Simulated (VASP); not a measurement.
# Se (Im-3m) in VASP: notebook

The runs below take Se through single point, with PBEsol.

All numbers are computed with VASP 6.6.1; they aren't measurements. Logs are shortened: lines on timing, memory, paths and dates and some standing lists are left out, and cuts for length are marked.

## (1) The cell of the first run

It takes space group Im-3m (No. 229, cubic). Conventional cell: a = 3.143 Å, b = 3.143 Å, c = 3.143 Å, α = 90.00°, β = 90.00°, γ = 90.00°. Within 3.6 Å of Se (site symmetry m-3m) lie 14 Se at 2.72 to 3.14 Å.

This isn't the form of Se at room conditions, which is trigonal, of chains.

## (2) Single point, PBEsol

Contents of INCAR:

```
SYSTEM = Se
PREC = Accurate ; ENCUT = 500
EDIFF = 1E-6 ; ISMEAR = 0
SIGMA = 0.1 ; LREAL = .False.
LASPH = .True. ; NELM = 120
ALGO = Normal ; ISIF = 2
LWAVE = .False. ; LCHARG = .False.
GGA = PS ; NBANDS = 9
GGA_COMPAT = .False.
```

Contents of KPOINTS:

```
Automatic mesh
0
Gamma
  20 20 20
  0 0 0
```

Contents of POSCAR:

```
Se
1.0
   -1.5717138877      1.5717138877      1.5717138877
    1.5717138877     -1.5717138877      1.5717138877
    1.5717138877      1.5717138877     -1.5717138877
Se
1
Direct
    0.0000000000      0.0000000000      0.0000000000
```

Potentials or basis: VASP PAW PBE potentials, release 64 (Se).

Run with:

```
cat potpaw_PBE.64/Se/POTCAR > POTCAR
mpirun -np 1 vasp_std > vasp.out
```

OUTCAR:

```text
SYSTEM = Se
   PREC = Accurate
   ENCUT = 500
   EDIFF = 1E-6
   ISMEAR = 0
   LREAL = .False.
   LASPH = .True.
   NELM = 120
   ISIF = 2
   GGA = PS

 ion  position               nearest neighbor table
   1  0.000  0.000  0.000-

  LATTYP: Found a body centered cubic cell.
 ALAT       =     3.1434277754

  Lattice vectors:

 A1 = (  -1.5717138877,   1.5717138877,   1.5717138877)
 A2 = (   1.5717138877,  -1.5717138877,   1.5717138877)
 A3 = (   1.5717138877,   1.5717138877,  -1.5717138877)

Analysis of symmetry for initial positions (statically):
=====================================================================
 Subroutine PRICEL returns:
 Original cell was already a primitive cell.

 Routine SETGRP: Setting up the symmetry group for a
 body centered cubic supercell.

 Subroutine GETGRP returns: Found 48 space group operations
 (whereof 48 operations were pure point group operations)
 out of a pool of 48 trial point group operations.

The static configuration has the point symmetry O_h .

Analysis of symmetry for dynamics (positions and initial velocities):
=====================================================================
 Subroutine PRICEL returns:
 Original cell was already a primitive cell.

 Routine SETGRP: Setting up the symmetry group for a
 body centered cubic supercell.

 Subroutine GETGRP returns: Found 48 space group operations
 (whereof 48 operations were pure point group operations)
 out of a pool of 48 trial point group operations.

The dynamic configuration has the point symmetry O_h .

 Subroutine INISYM returns: Found 48 space group operations
 (whereof 48 operations are pure point group operations),
 and found     1 'primitive' translations

----------------------------------------------------------------------------------------

                                     Primitive cell

  volume of cell :      15.5303

  direct lattice vectors                    reciprocal lattice vectors
    -1.571713888  1.571713888  1.571713888     0.000000000  0.318124058  0.318124058
     1.571713888 -1.571713888  1.571713888     0.318124058  0.000000000  0.318124058
     1.571713888  1.571713888 -1.571713888     0.318124058  0.318124058  0.000000000

  length of vectors
     2.722288308  2.722288308  2.722288308     0.449895357  0.449895357  0.449895357

  position of ions in fractional coordinates (direct lattice)
     0.000000000  0.000000000  0.000000000

  ion indices of the primitive-cell ions
   primitive index   ion index
                 1           1

----------------------------------------------------------------------------------------

 KPOINTS: Automatic mesh

Automatic generation of k-mesh.
 Grid dimensions read from file:
 generate k-points for:   20   20   20

 Generating k-lattice:

  Cartesian coordinates                     Fractional coordinates (reciprocal lattice)
     0.000000000  0.015906203  0.015906203     0.050000000  0.000000000  0.000000000
     0.015906203  0.000000000  0.015906203     0.000000000  0.050000000  0.000000000
     0.015906203  0.015906203  0.000000000     0.000000000  0.000000000  0.050000000

  Length of vectors
     0.022494768  0.022494768  0.022494768

  Shift w.r.t. Gamma in fractional coordinates (k-lattice)
     0.000000000  0.000000000  0.000000000

 Subroutine IBZKPT returns following result:
 ===========================================

 Found    256 irreducible k-points:

 Following reciprocal coordinates:
            Coordinates               Weight
  0.000000  0.000000  0.000000      1.000000
  0.050000  0.000000  0.000000     12.000000
  0.100000  0.000000  0.000000     12.000000
  0.150000  0.000000  0.000000     12.000000
  0.200000  0.000000  0.000000     12.000000
  0.250000  0.000000  0.000000     12.000000
[... 16 lines left out ...]
  0.200000  0.100000  0.000000     48.000000
  0.250000  0.100000  0.000000     48.000000
 [... further k-points ...]
   k-points           NKPTS =    256   k-points in BZ     NKDIM =    256   number of bands    NBANDS=      9
   number of dos      NEDOS =    301   number of ions     NIONS =      1
   total plane-waves  NPLWV =   8000
   dimension x,y,z NGX =    20 NGY =   20 NGZ =   20
   dimension x,y,z NGXF=    40 NGYF=   40 NGZF=   40
   ions per type =               1
   NGX,Y,Z   is equivalent  to a cutoff of  12.21, 12.21, 12.21 a.u.
   NGXF,Y,Z  is equivalent  to a cutoff of  24.43, 24.43, 24.43 a.u.
 SYSTEM =  Se
   PREC   = accura    normal or accurate (medium, high low for compatibility)
   ISTART =      0    job   : 0-new  1-cont  2-samecut
   ICHARG =      2    charge: 1-file 2-atom 10-const
   ISPIN  =      1    spin polarized calculation?
   LNONCOLLINEAR =      F non collinear calculations
   LSORBIT =      F    spin-orbit coupling
   LASPH  =      T    aspherical Exc in radial PAW
   ENCUT  =  500.0 eV  36.75 Ry    6.06 a.u.   4.96  4.96  4.96*2*pi/ulx,y,z
   NELM   =    120;   NELMIN=  2; NELMDL= -5     # of ELM steps
   EDIFF  = 0.1E-05   stopping-criterion for ELM
   LREAL  =      F    real-space projection
   EDIFFG = 0.1E-04   stopping-criterion for IOM
   NSW    =      0    number of steps for IOM
   IBRION =     -1    ionic relax: 0-MD 1-quasi-New 2-CG
   NFREE  =      0    steps in history (QN), initial steepest desc. (CG)
   ISIF   =      2    stress and relaxation
   ISYM   =      2    0-nonsym 1-usesym 2-fastsym
   POTIM  = 0.5000    time-step for ionic-motion
   TEBEG  =    0.0;   TEEND  =   0.0 temperature during run
   PSTRESS=    0.0 pullay stress
   NELECT =       6.0000    total number of electrons
   NUPDOWN=      -1.0000    fix difference up-down
   EMIN   =  10.00;   EMAX   =-10.00  energy-range for DOS
   EFERMI =   0.00;   METHOD = LEGACY
   ISMEAR =     0;   SIGMA  =   0.10  broadening in eV -4-tet -1-fermi 0-gaus
   EFERMI_NEDOS =   21; number of points for ismear=-14 and -15
   IALGO  =     38    algorithm
   IMIX   =      4    mixing-type and parameters
     AMIX     =   0.40;   BMIX     =  1.00
     AMIX_MAG =   1.60;   BMIX_MAG =  1.00
  volume/ion in A,a.u.               =      15.53       104.80
  Fermi-wavevector in a.u.,A,eV,Ry     =   1.192335  2.253187 19.342908  1.421664
  Thomas-Fermi vector in A             =   2.328376
   LORBIT       =      0    0 simple, 1 ext, 2 COOP (PROOUT), +10 PAW based schemes
   GGA     = PS    functional components
   LHFCALC =     F    Hartree Fock is set to
   AEXX    =    0.0000 exact exchange contribution
   IVDW    =     0    specifies the selected vdW correction
   LEPSILON=     F    determine dielectric tensor
   LRPA    =     F    only Hartree local field effects (RPA)
 non-spin polarized calculation
 Gauss-broadening in eV      SIGMA  =   0.10
  energy-cutoff  :      500.00
  volume of cell :       15.53
 maximum number of plane-waves:       420
   NGX =  9   NGY =  9   NGZ =  9

 number of electron       6.0000000 magnetization

 Free energy of the ion-electron system (eV)
  ---------------------------------------------------
  ext. energy  EPLUGINS =         0.00000000
  ---------------------------------------------------
  free energy    TOTEN  =        -3.10117134 eV

  energy without entropy =       -3.09802289  energy(sigma->0) =       -3.09959711

 E-fermi :   9.1629     XC(G=0): -11.9711

 val. band max:        9.1627057507   @ k =  -0.3500   0.3500   0.1000
 cond. band min:       9.1775384623   @ k =  -0.2500   0.2500   0.2000
 fundamental gap:      0.0148327116
 Fermi energy:         9.1628562992

 k-point     1 :       0.0000    0.0000    0.0000
  band No.  band energies     occupation
      1      -9.8719      2.00000
      2      13.7318      0.00000
      3      13.7318      0.00000
      4      13.7318      0.00000
      5      22.1836      0.00000
      6      22.1836      0.00000
      7      22.1836      0.00000
      8      24.4715      0.00000
      9      25.5377      0.00000

 k-point     2 :       0.0500    0.0000    0.0000
  band No.  band energies     occupation
      1      -9.8013      2.00000
      2      13.2540      0.00000
      3      13.5330      0.00000
      4      13.6920      0.00000
      5      21.8461      0.00000
      6      22.0244      0.00000
      7      22.5165      0.00000
      8      24.6297      0.00000
      9      24.8015      0.00000

 k-point     3 :       0.1000    0.0000    0.0000
  band No.  band energies     occupation
      1      -9.5897      2.00000
      2      12.0185      0.00000
      3      13.0196      0.00000
      4      13.5756      0.00000
      5      21.0950      0.00000
      6      21.2655      0.00000
      7      23.4322      0.00000
      8      24.2166      0.00000
      9      24.6520      0.00000

 k-point     4 :       0.1500    0.0000    0.0000
  band No.  band energies     occupation
      1      -9.2388      2.00000
      2      10.3661      0.00000
      3      12.3495      0.00000
      4      13.3922      0.00000
      5      20.1801      0.00000
      6      20.2483      0.00000
      7      24.3757      0.00000
      8      24.3892      0.00000
      9      24.7726      0.00000
[... 205 lines left out ...]
 k-point    22 :       0.1500    0.1000    0.0000
  band No.  band energies     occupation
      1      -8.5440      2.00000
      2       8.2752      2.00000
      3      10.8880      0.00000
      4      12.5386      0.00000
      5      19.4183      0.00000
      6      20.1983      0.00000
      7      23.4608      0.00000
      8      25.0280      0.00000
      9      26.8789      0.00000

 k-point    23 :       0.2000    0.1000    0.0000
  band No.  band energies     occupation
      1      -7.9291      2.00000
      2       6.6098      2.00000
      3      10.0320      0.00000
      4      12.1963      0.00000
      5      18.7644      0.00000
      6      19.8636      0.00000
      7      23.5067      0.00000
      8      26.5356      0.00000
      9      27.5952      0.00000

 k-point    24 :       0.2500    0.1000    0.0000
  band No.  band energies     occupation
      1      -7.1958      2.00000
      2       4.9061      2.00000
      3       9.3321      0.01671
      4      11.8738      0.00000
      5      18.1758      0.00000
      6      19.5807      0.00000
      7      23.7745      0.00000
      8      28.0467      0.00000
      9      28.6254      0.00000

 [... further k-points ...]
[... 5 lines left out ...]
  --------------------------------------------------------------------------------------
  -------------------------------------------------------------------------------------
  Total        2.9456567      2.9456567      2.9456567      0.0000000     -0.0000000      0.0000000
  in kB      303.8870856    303.8870856    303.8870856      0.0000000     -0.0000000      0.0000000
  external PRESSURE =     303.8870856 kB  Pullay stress =       0.0000000 kB

 VOLUME and BASIS-vectors are now :
 -----------------------------------------------------------------------------
  energy-cutoff  :      500.00
  volume of cell :       15.53
      direct lattice vectors                 reciprocal lattice vectors
    -1.571713888  1.571713888  1.571713888     0.000000000  0.318124058  0.318124058
     1.571713888 -1.571713888  1.571713888     0.318124058  0.000000000  0.318124058
     1.571713888  1.571713888 -1.571713888     0.318124058  0.318124058  0.000000000

 POSITION                                       TOTAL-FORCE (eV/Angst)
 -----------------------------------------------------------------------------------
      0.00000      0.00000      0.00000         0.000000      0.000000      0.000000
 -----------------------------------------------------------------------------------
    total drift:                                0.000000      0.000000      0.000000

  FREE ENERGIE OF THE ION-ELECTRON SYSTEM (eV)
  ---------------------------------------------------
  free  energy   TOTEN  =        -3.1011713376 eV

  energy  without entropy=       -3.0980228868  energy(sigma->0) =       -3.09959711
```

Wall time 14 s (1 thread of Intel Xeon 8259CL, shared host); peak memory 0.15 GiB.

What came out:

```yaml
Free_energy: -3.1012 eV
Pressure: 30.4 GPa
Band_gap_on_the_k_mesh: zero (bands 3 and 4 overlap by 10.08 eV)
```

Levels at points of the mesh, in eV from the Fermi level:
| k point | band 1 | band 2 | band 3 | band 4 | band 5 | band 6 | band 7 | band 8 |
| --- | --- | --- | --- | --- | --- | --- | --- | --- |
| (0.00, 0.00, 0.00) | -19.03 | 4.57 | 4.57 | 4.57 | 13.02 | 13.02 | 13.02 | 15.31 |
| (0.50, 0.00, 0.00) | -13.69 | -9.21 | 0.17 | 2.93 | 7.14 | 7.90 | 19.00 | 20.35 |
| (0.50, 0.50, 0.50) | -9.57 | -4.46 | -4.46 | -4.46 | 2.55 | 2.55 | 25.67 | 25.67 |

Caveat: the cell stands under pressure; the PAW data sets were made with another functional, which shifts forces and pressure a little.

## (3) Single point, PBEsol

Contents of INCAR:

```
PREC = Accurate ; ENCUT = 500
EDIFF = 1E-6 ; ISMEAR = 0
SIGMA = 0.1 ; LREAL = False
LASPH = True ; NELM = 120
ALGO = Normal ; ISIF = 2
LWAVE = False ; LCHARG = True
GGA = PS ; LELF = True
LVHAR = True ; NBANDS = 9
GGA_COMPAT = False
```

Contents of KPOINTS:

```
regular mesh
0
Gamma
  20 20 20
```

POSCAR is that of step 2.

Potentials or basis: VASP PAW PBE potentials, release 64 (Se).

Run with:

```
cat potpaw_PBE.64/Se/POTCAR > POTCAR
mpirun -np 1 vasp_std > vasp.out
```

Wall time 15 s (1 thread of Intel Xeon 8259CL, shared host); peak memory 0.15 GiB.

It converged, with:

```
Free energy            : -3.1012 eV
Pressure               : 30.4 GPa
Band gap on the k mesh : zero (bands 3 and 4 overlap by 10.08 eV)
```

Levels at points of the mesh, in eV from the Fermi level:
```
           k point  band 1  band 2  band 3  band 4  band 5  band 6  band 7
(0.00, 0.00, 0.00)  -19.03    4.57    4.57    4.57   13.02   13.02   13.02
(0.50, 0.00, 0.00)  -13.69   -9.21    0.17    2.93    7.14    7.90   19.00
(0.50, 0.50, 0.50)   -9.57   -4.46   -4.46   -4.46    2.55    2.55   25.67
```

Caveat: the cell stands under pressure; the PAW data sets were made with another functional, which shifts forces and pressure a little.

## (4) Single point, PBEsol

This run uses another cell than the first one, of 19.28 Å³/atom.

Contents of INCAR:

```
SYSTEM = Se
PREC     = Accurate       ! precision mode
ENCUT    = 500            ! plane-wave cutoff, eV
EDIFF    = 1E-6           ! SCF threshold, eV
ISMEAR   = 0              ! smearing method
SIGMA    = 0.1            ! smearing width, eV
LREAL    = .FALSE.        ! projectors in reciprocal space
LASPH    = .TRUE.         ! aspherical terms in the spheres
NELM     = 120            ! most SCF steps
ALGO     = Normal         ! electronic algorithm
ISIF     = 2              ! what is computed and relaxed
LWAVE    = .FALSE.        ! write WAVECAR
LCHARG   = .FALSE.        ! write CHGCAR
GGA      = PS             ! functional
NBANDS   = 9              ! bands
GGA_COMPAT= .FALSE.
```

Contents of KPOINTS:

```
Automatic mesh
0
G
  20 20 20
  0 0 0
```

Contents of POSCAR:

```
Se
1.0
   -1.6892016486      1.6892016486      1.6892016486
    1.6892016486     -1.6892016486      1.6892016486
    1.6892016486      1.6892016486     -1.6892016486
Se
1
Direct
    0.0000000000      0.0000000000      0.0000000000
```

Run with:

```
cat potpaw_PBE.64/Se/POTCAR > POTCAR
mpirun -np 1 vasp_std > vasp.out
```

It took 15 s on 1 thread of Intel Xeon 8259CL, shared host; peak memory 0.17 GiB.

The run converged. Its results:

```yaml
Free_energy: -3.3972 eV
Pressure: 0.1 GPa
Band_gap_on_the_k_mesh: zero (bands 3 and 4 overlap by 7.31 eV)
```

Levels at points of the mesh, in eV from the Fermi level:
```
           k point  band 1  band 2  band 3  band 4  band 5  band 6
(0.00, 0.00, 0.00)  -16.60    3.28    3.28    3.28   11.76   12.54
(0.50, 0.00, 0.00)  -12.83   -7.09    0.09    2.31    6.90    8.26
(0.50, 0.50, 0.50)  -10.19   -3.41   -3.41   -3.41    3.77    3.77
```

Caveat: the PAW data sets were made with another functional, which shifts forces and pressure a little.
